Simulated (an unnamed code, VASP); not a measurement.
**SnSe in VASP and in the unnamed code**

```
Sn Se
1.0
     0.00000    3.01000    2.94980
     3.01000    0.00000    2.94980
     3.01000    3.01000    0.00000
Sn Se
1 1
Direct
  0.00000 0.00000 0.00000
  0.50000 0.50000 0.50000
```

Change from the starting cell: zz strain of -2 %.

Alike in both runs: task single point; functional PBEsol; k mesh 7 × 7 × 7; occupations fermi-dirac, width 0.01 eV; no spin polarisation.

```csv
,VASP,unnamed code
version,VASP 6.6.1,unnamed code
potentials or method,"VASP PAW PBE potentials, release 64 (Sn_d, Se), cutoff 500 eV","all-electron LAPW, scalar-relativistic"
```

```tsv
	VASP	unnamed code	unnamed code less VASP
gap on the k mesh at the Fermi level (eV)	0.62	0.62	+0.002
pressure (GPa)	-0.8	-0.8	-0.01
traceless stress, the component that is largest in VASP (GPa)	1.76	1.75	-0.010
```

VASP's potentials were made for PBE, not for PBEsol. The unnamed code ran all-electron here, and VASP with PAW potentials.

Time and hardware:

|  | VASP | unnamed code |
| --- | --- | --- |
| wall time | not given | 15 s |
| run on | 1 core | 1 thread |
| processor | Intel Xeon 8259CL | Arm Neoverse V2 |
| launch command | `mpirun -np 1 vasp_std > vasp.out` | `dft run input.yaml --threads 1 --pin off --max-ram 3072MiB --backend cpu --events-out ev --progress --plain --runs-dir out` |

Each run was timed once on a shared host, so it is rough. A run may also have computed things that aren't shown. The unnamed code was a development build. These times show the scale of the cost.
